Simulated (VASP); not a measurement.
Here is a VASP 6.6.1 calculation.

The input INCAR:

```
ALGO     = Normal         # electronic algorithm
EDIFF    = 1E-7           # SCF threshold, eV
EDIFFG   = -0.005         # ionic threshold
ENCUT    = 600            # plane-wave cutoff, eV
GGA      = PE             # functional
IBRION   = 2              # ionic algorithm
ISIF     = 3              # what is computed and relaxed
ISMEAR   = 0              # smearing method
LASPH    = T              # aspherical terms in the spheres
LCHARG   = F              # write CHGCAR
LREAL    = F              # projectors in reciprocal space
LWAVE    = F              # write WAVECAR
NELM     = 100            # most SCF steps
NSW      = 100            # ionic steps
PREC     = Accurate       # precision mode
SIGMA    = 0.1            # smearing width, eV
```

KPOINTS

```
k-points
0
Gamma
  20 20 20
```

POSCAR

```
Cr
1.0
   -1.4248462176      1.4248462176      1.4248462176
    1.4248462176     -1.4248462176      1.4248462176
    1.4248462176      1.4248462176     -1.4248462176
Cr
1
Direct
    0.0000000000      0.0000000000      0.0000000000
```

Potentials or basis: VASP PAW PBE potentials, release 64 (Cr_pv).

The run is started by

```sh
$ cat potpaw_PBE.64/Cr_pv/POTCAR > POTCAR
$ mpirun -np 1 vasp_std > vasp.out
```

Q: Predict the band gap on the k mesh.

A: Zero (band 6 reaches 13.46 eV, above the bottom of band 7 at 10.09 eV).

Q: What does it give for the relaxed volume?

A: 11.52 Å³/atom.

The path:
```tsv
step	energy change (eV)	largest force (eV/Å)	pressure (GPa)	volume (Å³)
1	0.0000	0.0000	-1.07	11.57
2	0.0003	0.0000	1.87	11.44
3	-0.0002	0.0000	0.01	11.52
```

Caveat: the run has no spin polarisation. Spin polarisation is off, so any magnetic state and its effect on volume and gap are missing.

Cost: the PBE cell relaxation behind this needed 26 s of wall time on one MPI rank of Intel Xeon 6975P-C (Granite Rapids). The host was shared, so the time is rough.
